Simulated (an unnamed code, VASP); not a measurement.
One calculation of Ba, two programs

```
Ba
1.0
     6.67864    0.00000    0.00000
    -3.33932    5.78387    0.00000
     0.00000    0.00000    6.69820
Ba
4
Direct
  0.00000 0.00000 0.25000
  0.00000 0.00000 0.75000
  0.33333 0.66667 0.75000
  0.66667 0.33333 0.25000
```

Alike in both runs: functional PBE; k mesh 9 × 9 × 8; occupations gaussian, width 0.1 eV; no spin polarisation.

The unnamed code relaxed the structure, and its values are those at the end. VASP's run is a single point on that final structure, the one shown.

|  | VASP | unnamed code |
| --- | --- | --- |
| version | VASP 6.6.1 | unnamed code |
| potentials or method | VASP PAW PBE potentials, release 64 (Ba_sv) | scalar-relativistic, plane waves, PAW |
| plane-wave cutoff (eV) | 520 | 420 |
| valence electrons in the cell | 40 | 40 |

VASP gave:

| Item | Value |
| --- | --- |
| gap on the k mesh at the Fermi level (eV) | none |
| pressure (GPa) | 0.2 |

**Question.** Estimate the unnamed code's values.

**Answer.** gap on the k mesh at the Fermi level (eV): none; pressure (GPa): 0.0.

A gap of «none» marks a metal or a gap that the smearing closes.

Spin-orbit coupling is off throughout.
